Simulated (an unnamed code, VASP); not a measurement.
# NiO in VASP and in the unnamed code

```
Ni O
1.0
     0.00000    2.10842   -2.10842
     0.00000    2.10842    2.10842
     4.21684    0.00000    0.00000
Ni O
2 2
Direct
  0.00000 0.00000 0.00000
  0.50000 0.50000 0.50000
  0.00000 0.00000 0.50000
  0.50000 0.50000 0.00000
```

Alike in both runs: task single point; functional PBE; k mesh 10 × 10 × 6; occupations gaussian, width 0.05 eV; collinear spin.

```csv
,VASP,unnamed code
version,VASP 6.6.1,unnamed code
potentials or method,"VASP PAW PBE potentials, release 64 (Ni, O)","scalar-relativistic, plane waves, PAW"
plane-wave cutoff (eV),520,420
valence electrons in the cell,32,48
```

|  | VASP | unnamed code | unnamed code less VASP |
| --- | --- | --- | --- |
| gap on the k mesh at the Fermi level (eV) | none | none | - |
| pressure (GPa) | -0.4 | 0.1 | +0.49 |
| net moment per atom (μB) | 0.00 | 0.00 | 0.000 |
| size of the moment on the site where the two differ most (μB) | 0.08 | 0.09 | +0.010 |

Site moments also hang on the region over which each program counts them. A gap of «none» marks a metal or a gap that the smearing closes. With one functional, cell and mesh, what is left measures potentials, basis and numerics. VASP's potentials hold 32 valence electrons a cell and the unnamed code's 48, so a difference there can come from the potentials and not from the codes.

Cost of the runs:

|  | VASP | unnamed code |
| --- | --- | --- |
| wall time | not given | 9.1 s |
| run on | 1 core | 2 threads |
| processor | virtual AMD Turin | Intel Xeon at 2.5 GHz (Skylake/Cascade Lake) |
| launch command | `mpirun -np 1 vasp_std > vasp.out` | `dft run input.yaml --threads 2 --pin off --max-ram 5120MiB --backend cpu --events-out ev --progress --plain --runs-dir out` |

Each run was timed once on a shared host, so it is rough. A run may also have computed things that aren't shown. The unnamed code was a development build.
